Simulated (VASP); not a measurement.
# Li2B3 (P-6m2) in VASP: further runs

The runs below take Li2B3 through single point, relaxation of cell and atoms, with PBE.

Program: VASP 6.6.1. These are calculated values, not measurements. Logs are shortened: lines on timing, memory, paths and dates and some standing lists are left out, and cuts for length are marked.

## Step 1: The cell of the first run

Symmetry: P-6m2, No. 187, hexagonal system. The conventional cell has a = 3.937 Å, b = 3.937 Å, c = 4.688 Å, α = 90.00°, β = 90.00°, γ = 120.00°. Li (site symmetry 3m) has 9 B at 2.31 to 3.00 Å and 2 Li at 2.34 to 2.35 Å within 3.1 Å. Within 2.1 Å of B (site symmetry 3m) lie 2 B at 1.55 to 1.57 Å. B (site symmetry -6m2) has 2 B at 1.57 Å within 2.1 Å.

The cell was generated, and may not be a known phase.

## Step 2: Single point, PBE

The input, INCAR:

```
SYSTEM = Li2B3
PREC     = Accurate       ! precision mode
ENCUT    = 750            ! plane-wave cutoff, eV
EDIFF    = 1E-6           ! SCF threshold, eV
ISMEAR   = 0              ! smearing method
SIGMA    = 0.2            ! smearing width, eV
LREAL    = .False.        ! projectors in reciprocal space
LASPH    = .True.         ! aspherical terms in the spheres
NELM     = 120            ! most SCF steps
ALGO     = Normal         ! electronic algorithm
ISIF     = 2              ! what is computed and relaxed
LWAVE    = .False.        ! write WAVECAR
LCHARG   = .True.         ! write CHGCAR
GGA      = PE             ! functional
LELF     = .True.         ! ELF
LVHAR    = .True.       
NBANDS   = 16             ! bands
GGA_COMPAT= .False.
```

The input, KPOINTS:

```
Automatic mesh
0
Gamma
  5 5 3
  0 0 0
```

The input, POSCAR:

```
Li2B3
1.0
    3.9370715380      0.0000000000      0.0000000000
   -1.9685357690      3.4096039684      0.0000000000
    0.0000000000      0.0000000000      4.6884367821
Li B
2 3
Direct
    0.6666666667      0.3333333333      0.7492668883
    0.6666666667      0.3333333333      0.2507331117
    0.0000000000      0.0000000000      0.8343743383
    0.0000000000      0.0000000000      0.1656256617
    0.0000000000      0.0000000000      0.5000000000
```

Potentials or basis: VASP PAW PBE potentials, release 64 (Li_sv, B).

The run is started by

```console
> cat potpaw_PBE.64/Li_sv/POTCAR potpaw_PBE.64/B/POTCAR > POTCAR
> mpirun -np 1 vasp_std > vasp.out
```

OUTCAR:

```text
SYSTEM = Li2B3
   PREC = Accurate
   ENCUT = 750
   EDIFF = 1E-6
   ISMEAR = 0
   LREAL = .False.
   LASPH = .True.
   NELM = 120
   ISIF = 2
   GGA = PE

 ion  position               nearest neighbor table
   1  0.667  0.333  0.749-   3 2.31   3 2.31   3 2.31   2 2.34   2 2.35
   2  0.667  0.333  0.251-   4 2.31   4 2.31   4 2.31   1 2.34   1 2.35
   3  0.000  0.000  0.834-   4 1.55   5 1.57   1 2.31   1 2.31   1 2.31
   4  0.000  0.000  0.166-   3 1.55   5 1.57   2 2.31   2 2.31   2 2.31
   5  0.000  0.000  0.500-   3 1.57   4 1.57

  LATTYP: Found a hexagonal cell.
 ALAT       =     3.9370715380
 C/A-ratio  =     1.1908436859

  Lattice vectors:

 A1 = (   3.9370715380,   0.0000000000,   0.0000000000)
 A2 = (  -1.9685357690,   3.4096039684,   0.0000000000)
 A3 = (   0.0000000000,   0.0000000000,   4.6884367821)

Analysis of symmetry for initial positions (statically):
=====================================================================
 Subroutine PRICEL returns:
 Original cell was already a primitive cell.

 Routine SETGRP: Setting up the symmetry group for a
 hexagonal supercell.

 Subroutine GETGRP returns: Found 12 space group operations
 (whereof 12 operations were pure point group operations)
 out of a pool of 24 trial point group operations.

The static configuration has the point symmetry D_3h.

Analysis of symmetry for dynamics (positions and initial velocities):
=====================================================================
 Subroutine PRICEL returns:
 Original cell was already a primitive cell.

 Routine SETGRP: Setting up the symmetry group for a
 hexagonal supercell.

 Subroutine GETGRP returns: Found 12 space group operations
 (whereof 12 operations were pure point group operations)
 out of a pool of 24 trial point group operations.

The dynamic configuration has the point symmetry D_3h.

 Subroutine INISYM returns: Found 12 space group operations
 (whereof 12 operations are pure point group operations),
 and found     1 'primitive' translations

----------------------------------------------------------------------------------------

                                     Primitive cell

  volume of cell :      62.9369

  direct lattice vectors                    reciprocal lattice vectors
     3.937071538  0.000000000  0.000000000     0.253995893  0.146644597  0.000000000
    -1.968535769  3.409603968  0.000000000     0.000000000  0.293289194  0.000000000
     0.000000000  0.000000000  4.688436782     0.000000000  0.000000000  0.213290708

  length of vectors
     3.937071538  3.937071538  4.688436782     0.293289194  0.293289194  0.213290708

[... 78 lines left out ...]
   ISYM   =      2    0-nonsym 1-usesym 2-fastsym
   POTIM  = 0.5000    time-step for ionic-motion
   TEBEG  =    0.0;   TEEND  =   0.0 temperature during run
   PSTRESS=    0.0 pullay stress
   NELECT =      15.0000    total number of electrons
   NUPDOWN=      -1.0000    fix difference up-down
   EMIN   =  10.00;   EMAX   =-10.00  energy-range for DOS
   EFERMI =   0.00;   METHOD = LEGACY
   ISMEAR =     0;   SIGMA  =   0.20  broadening in eV -4-tet -1-fermi 0-gaus
   EFERMI_NEDOS =   21; number of points for ismear=-14 and -15
   IALGO  =     38    algorithm
   IMIX   =      4    mixing-type and parameters
     AMIX     =   0.40;   BMIX     =  1.00
     AMIX_MAG =   1.60;   BMIX_MAG =  1.00
  volume/ion in A,a.u.               =      12.59        84.94
  Fermi-wavevector in a.u.,A,eV,Ry     =   1.015010  1.918090 14.017327  1.030244
  Thomas-Fermi vector in A             =   2.148271
   LORBIT       =      0    0 simple, 1 ext, 2 COOP (PROOUT), +10 PAW based schemes
   GGA     = PE    functional components
   LHFCALC =     F    Hartree Fock is set to
   AEXX    =    0.0000 exact exchange contribution
   IVDW    =     0    specifies the selected vdW correction
   LEPSILON=     F    determine dielectric tensor
   LRPA    =     F    only Hartree local field effects (RPA)
 non-spin polarized calculation
 Gauss-broadening in eV      SIGMA  =   0.20
  energy-cutoff  :      750.00
  volume of cell :       62.94
 maximum number of plane-waves:      2967
 NGX is ok and might be reduce to    36

 number of electron      14.9999992 magnetization

 Free energy of the ion-electron system (eV)
  ---------------------------------------------------
  ext. energy  EPLUGINS =         0.00000000
  ---------------------------------------------------
  free energy    TOTEN  =       -22.87860846 eV

  energy without entropy =      -22.86829184  energy(sigma->0) =      -22.87345015

 E-fermi :   1.3349     XC(G=0):  -8.6309

 val. band max:        0.9735734797   @ k =   0.2000   0.2000   0.3333
 cond. band min:       1.4940312409   @ k =   0.4000   0.2000   0.3333
 fundamental gap:      0.5204577613
 Fermi energy:         1.3348846328

 k-point     1 :       0.0000    0.0000    0.0000
  band No.  band energies     occupation
      1     -44.3755      2.00000
      2     -44.2874      2.00000
      3      -8.1879      2.00000
      4      -4.1858      2.00000
      5      -3.9679      2.00000
      6       0.1160      2.00000
[... 167 lines left out ...]
      3      -7.0528      2.00000
      4      -5.6656      2.00000
      5      -1.8195      2.00000
      6      -1.4655      2.00000
[... 8 lines left out ...]
     15      10.5046      0.00000
     16      11.7233      0.00000

------------------------ aborting loop because EDIFF is reached ----------------------------------------

  FORCE on cell =-STRESS in cart. coord.  units (eV):
  Direction    XX          YY          ZZ          XY          YZ          ZX
  --------------------------------------------------------------------------------------
  -------------------------------------------------------------------------------------
  Total        0.0172119      0.0172119     -0.0339996      0.0000000      0.0000000      0.0000000
  in kB        0.4381601      0.4381601     -0.8655244      0.0000000      0.0000000      0.0000000
  external PRESSURE =       0.0035986 kB  Pullay stress =       0.0000000 kB

 VOLUME and BASIS-vectors are now :
 -----------------------------------------------------------------------------
  energy-cutoff  :      750.00
  volume of cell :       62.94
      direct lattice vectors                 reciprocal lattice vectors
     3.937071538  0.000000000  0.000000000     0.253995893  0.146644597  0.000000000
    -1.968535769  3.409603968  0.000000000     0.000000000  0.293289194  0.000000000
     0.000000000  0.000000000  4.688436782     0.000000000  0.000000000  0.213290708

 POSITION                                       TOTAL-FORCE (eV/Angst)
 -----------------------------------------------------------------------------------
      1.96854      1.13653      3.51289        -0.000000      0.000000     -0.000781
      1.96854      1.13653      1.17555        -0.000000     -0.000000      0.000781
      0.00000      0.00000      3.91191         0.000000      0.000000      0.003970
      0.00000      0.00000      0.77653         0.000000      0.000000     -0.003970
      0.00000      0.00000      2.34422         0.000000      0.000000      0.000000
 -----------------------------------------------------------------------------------
    total drift:                               -0.000000      0.000000      0.000000

  FREE ENERGIE OF THE ION-ELECTRON SYSTEM (eV)
  ---------------------------------------------------
  free  energy   TOTEN  =       -22.8786084638 eV

  energy  without entropy=      -22.8682918377  energy(sigma->0) =      -22.87345015
```

stdout:

```text
POSCAR found type information on POSCAR LiB
 POSCAR found :  2 types and       5 ions
 scaLAPACK will be used
 LDA part: xc-table for (Slater+PW92), standard interpolation
 POSCAR, INCAR and KPOINTS ok, starting setup
 FFT: planning ... GRIDC
 FFT: planning ... GRID_SOFT
 FFT: planning ... GRID
 WAVECAR not read
 entering main loop
```

Run time: 24 s. Hardware: 1 thread of AMD EPYC 7R13, shared host; peak memory 0.21 GiB.

Results:

```
Free energy            : -22.8786 eV
Pressure               : 0.0 GPa
Largest force          : 0.004 eV/Å
Band gap on the k mesh : zero (an odd number of electrons rules out a gap without spin polarisation)
```

Forces on the atoms (eV/Å):
```
Li   0.000  0.000 -0.001
Li   0.000  0.000  0.001
B    0.000  0.000  0.004
B    0.000  0.000 -0.004
B    0.000  0.000  0.000
```

Stress tensor (GPa, compression positive):
```
 0.04  0.00  0.00
 0.00  0.04  0.00
 0.00  0.00 -0.09
```

Caveat: the k points lie up to 0.45 Å⁻¹ apart, too coarse for converged energies and pressures of a metal; an odd number of electrons without spin polarisation forces a metal; a magnetic or distorted state may lie lower.

## Step 3: Relaxation of cell and atoms, PBE

This run uses another cell than the first one, of 9.84 Å³/atom.

The input, INCAR:

```
SYSTEM = Li2B3
ALGO = Normal
EDIFF = 1E-7
EDIFFG = -0.08
ENCUT = 750
GGA = PE
GGA_COMPAT = .False.
IBRION = 2
ISIF = 3
ISMEAR = 0
LASPH = .True.
LCHARG = .False.
LREAL = .False.
LWAVE = .False.
NELM = 120
NELMIN = 4
NSW = 36
PREC = Accurate
SIGMA = 0.2
```

The input, KPOINTS:

```
k-points
0
Gamma
  5 5 3
  0 0 0
```

The input, POSCAR:

```
Li2B3
1.0
    3.3815445400      0.0000000000      0.0000000000
   -1.6907722700      2.9285034700      0.0000000000
    0.0000000000      0.0000000000      4.9688874900
Li B
2 3
Direct
    0.6666666700      0.3333333300      0.7625471300
    0.6666666700      0.3333333300      0.2374528700
    0.0000000000      0.0000000000      0.8152471700
    0.0000000000      0.0000000000      0.1847528300
    0.0000000000      0.0000000000      0.5000000000
```

Potentials or basis: VASP PAW PBE potentials, release 64 (Li_sv, B).

The run is started by

```console
> cat potpaw_PBE.64/Li_sv/POTCAR potpaw_PBE.64/B/POTCAR > POTCAR
> mpirun -np 1 vasp_std > vasp.out
```

OUTCAR:

```text
SYSTEM = Li2B3
   EDIFF = 1E-7
   EDIFFG = -0.08
   ENCUT = 750
   GGA = PE
   IBRION = 2
   ISIF = 3
   ISMEAR = 0
   LASPH = .True.
   LREAL = .False.
   NELM = 120
   NELMIN = 4
   NSW = 36
   PREC = Accurate

 ion  position               nearest neighbor table
   1  0.667  0.333  0.763-   3 1.97   3 1.97   3 1.97   5 2.35   5 2.35   5 2.35   2 2.36
   2  0.667  0.333  0.237-   4 1.97   4 1.97   4 1.97   5 2.35   5 2.35   5 2.35   1 2.36
   3  0.000  0.000  0.815-   5 1.57   4 1.84   1 1.97   1 1.97   1 1.97
   4  0.000  0.000  0.185-   5 1.57   3 1.84   2 1.97   2 1.97   2 1.97
   5  0.000  0.000  0.500-   3 1.57   4 1.57   1 2.35   2 2.35   1 2.35   2 2.35   1 2.35   2 2.35

  LATTYP: Found a hexagonal cell.
 ALAT       =     3.3815445400
 C/A-ratio  =     1.4694135864

  Lattice vectors:

 A1 = (   3.3815445400,   0.0000000000,   0.0000000000)
 A2 = (  -1.6907722700,   2.9285034700,   0.0000000000)
 A3 = (   0.0000000000,   0.0000000000,   4.9688874900)

Analysis of symmetry for initial positions (statically):
=====================================================================
 Subroutine PRICEL returns:
 Original cell was already a primitive cell.

 Routine SETGRP: Setting up the symmetry group for a
 hexagonal supercell.

 Subroutine GETGRP returns: Found 12 space group operations
 (whereof 12 operations were pure point group operations)
[... 275 lines left out ...]

 number of electron      15.0000008 magnetization

------------------------ aborting loop because EDIFF is reached ----------------------------------------
[... 34 lines left out ...]
--------------------------------------- Ionic step        9  -------------------------------------------

 number of electron      15.0000006 magnetization

 E-fermi :   1.3343     XC(G=0):  -8.6219

 val. band max:        0.9747608128   @ k =   0.2000   0.2000   0.3333
 cond. band min:       1.4933214935   @ k =   0.4000   0.2000   0.3333
 fundamental gap:      0.5185606807
 Fermi energy:         1.3342725063

 k-point     1 :       0.0000    0.0000    0.0000
  band No.  band energies     occupation
      1     -44.4053      2.00000
      2     -44.3154      2.00000
      3      -8.1933      2.00000
      4      -4.1869      2.00000
      5      -3.9613      2.00000
      6       0.0903      2.00000
      7       0.0903      2.00000
      8       5.8859      0.00000
      9       6.0769      0.00000
     10       6.2568      0.00000
     11       6.2568      0.00000
[... 162 lines left out ...]
--------------------------------------- Ionic step       10  -------------------------------------------

 number of electron      15.0000007 magnetization

 Free energy of the ion-electron system (eV)
  ---------------------------------------------------
  ext. energy  EPLUGINS =         0.00000000
  ---------------------------------------------------
  free energy    TOTEN  =       -22.86320345 eV

  energy without entropy =      -22.85284454  energy(sigma->0) =      -22.85802400

 E-fermi :   1.3205     XC(G=0):  -8.6125

 val. band max:        0.9616919495   @ k =   0.2000   0.2000   0.3333
 cond. band min:       1.4795249566   @ k =   0.4000   0.2000   0.3333
 fundamental gap:      0.5178330071
 Fermi energy:         1.3205281743

 k-point     1 :       0.0000    0.0000    0.0000
  band No.  band energies     occupation
      1     -44.4191      2.00000
      2     -44.3305      2.00000
      3      -8.1973      2.00000
      4      -4.1959      2.00000
      5      -3.9772      2.00000
      6       0.0848      2.00000
      7       0.0848      2.00000
      8       5.8618      0.00000
      9       6.0587      0.00000
     10       6.2202      0.00000
     11       6.2202      0.00000
[... 156 lines left out ...]
  FREE ENERGIE OF THE ION-ELECTRON SYSTEM (eV)
  ---------------------------------------------------
  free  energy   TOTEN  =       -22.8632034519 eV

  energy  without entropy=      -22.8528445407  energy(sigma->0) =      -22.85802400

 reached required accuracy - stopping structural energy minimisation
```

CONTCAR:

```text
Li2B3
   1.00000000000000
     3.9467498002137886   -0.0000000000000000   -0.0000000000000000
    -1.9733749001068943    3.4179855806433395   -0.0000000000000000
    -0.0000000000000000   -0.0000000000000000    4.6864572703390586
  Li              B
     2     3
Direct
     0.6666666699999979    0.3333333300000021    0.7514982623801751
     0.6666666699999979    0.3333333300000021    0.2485017376198249
     0.0000000000000000    0.0000000000000000    0.8344674998287084
     0.0000000000000000    0.0000000000000000    0.1655325001712916
     0.0000000000000000    0.0000000000000000    0.5000000000000000

  0.00000000E+00  0.00000000E+00  0.00000000E+00
  0.00000000E+00  0.00000000E+00  0.00000000E+00
  0.00000000E+00  0.00000000E+00  0.00000000E+00
  0.00000000E+00  0.00000000E+00  0.00000000E+00
  0.00000000E+00  0.00000000E+00  0.00000000E+00
```

Wall time 1.7 min (1 thread of AMD EPYC 7R13, shared host); peak memory 0.19 GiB.

Results:

```yaml
Free_energy: -22.8632 eV
Relaxed_volume: 12.64 Å³/atom
Relaxed_cell: a = 3.947 Å, b = 3.947 Å, c = 4.686 Å, α = 90.00°, β = 90.00°, γ = 120.00°
Space_group_after_relaxing_to_0.1_Å: P-6m2 (No. 187)
Energy_gained_by_relaxing: 431.9 meV/atom
Ionic_steps: 10
Pressure_after_relaxing: -0.1 GPa
Largest_force_after_relaxing: 0.068 eV/Å
Band_gap_on_the_k_mesh: zero (an odd number of electrons rules out a gap without spin polarisation)
```

Forces in eV/Å, atoms in the order of the input:
```
Li   0.000  0.000 -0.068
Li   0.000  0.000  0.068
B    0.000  0.000 -0.009
B    0.000  0.000  0.009
B    0.000  0.000  0.000
```

Stress tensor (GPa, compression positive):
```
-0.24  0.00  0.00
 0.00 -0.24  0.00
 0.00  0.00  0.29
```

Step by step:
```
step  energy change (eV)  largest force (eV/Å)  pressure (GPa)  volume (Å³)
   1              0.0000                3.7599            8.45        49.21
   2             -0.9535                9.9521           21.62        52.31
   3             -1.6994                0.7844           11.86        51.37
   4             -1.7042                1.2190           12.34        51.45
   5             -2.0507                1.2431            3.97        57.60
   6             -2.0673                2.0328            1.64        60.23
   7             -2.1168                1.2031           -2.21        66.26
   8             -2.1564                0.1539           -1.02        63.80
   9             -2.1591                0.0691            0.29        63.02
  10             -2.1595                0.0683           -0.06        63.22
```

Final structure:
```
CELL_PARAMETERS angstrom
3.94675 0.00000 0.00000
-1.97337 3.41799 0.00000
0.00000 0.00000 4.68646
ATOMIC_POSITIONS crystal
Li 0.66667 0.33333 0.75150
Li 0.66667 0.33333 0.24850
B 0.00000 0.00000 0.83447
B 0.00000 0.00000 0.16553
B 0.00000 0.00000 0.50000
```

Caveat: the k points lie up to 0.45 Å⁻¹ apart in the final cell, too coarse for converged energies and pressures of a metal; the volume moved by over 15 % at a fixed basis, so the end points are rough; an odd number of electrons without spin polarisation forces a metal; a magnetic or distorted state may lie lower; the relaxation stopped at a loose force limit of 0.08 eV/Å, so its end isn't a converged minimum.

The gap in the log of VASP goes by the Fermi energy; the results here count the filled bands.